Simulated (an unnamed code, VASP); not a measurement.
**Ga2Ge in VASP and in the unnamed code**

```
Ga Ge
1.0
     0.00000    3.89848    3.89848
     3.89848    0.00000    3.89848
     3.89848    3.89848    0.00000
Ga Ge
4 2
Direct
  0.62500 0.62500 0.62500
  0.12500 0.62500 0.62500
  0.62500 0.62500 0.12500
  0.62500 0.12500 0.62500
  0.25000 0.25000 0.25000
  0.00000 0.00000 0.00000
```

Change from the starting cell: species swapped into the LaMg2 type (Fd-3m, No. 227).

Alike in both runs: functional PBE; k mesh 8 × 8 × 8; occupations gaussian, width 0.1 eV; no spin polarisation.

The unnamed code relaxed the structure, and its values are those at the end. VASP's run is a single point on that final structure, the one shown.

|  | VASP | unnamed code |
| --- | --- | --- |
| version | VASP 6.6.1 | unnamed code |
| potentials or method | VASP PAW PBE potentials, release 64 (Ga_d, Ge_d) | scalar-relativistic, plane waves, PAW |
| plane-wave cutoff (eV) | 520 | 420 |
| valence electrons in the cell | 80 | 80 |

|  | VASP | unnamed code | unnamed code less VASP |
| --- | --- | --- | --- |
| gap on the k mesh at the Fermi level (eV) | none | none | - |
| pressure (GPa) | 0.1 | 0.0 | -0.08 |

A gap of «none» marks a metal or a gap that the smearing closes. With one functional, cell and mesh, what is left measures potentials, basis and numerics.

How long it took:

- unnamed code: 59 s of wall time on 1 thread of an Arm Neoverse N1, started by `dft run input.yaml --threads 1 --pin off --max-ram 2048MiB --backend cpu --events-out ev --progress --plain --runs-dir out`.

Each run was timed once on a host shared with other jobs, which can slow it. The unnamed code's time covers its whole relaxation, of 3 steps. The unnamed code was a development build.
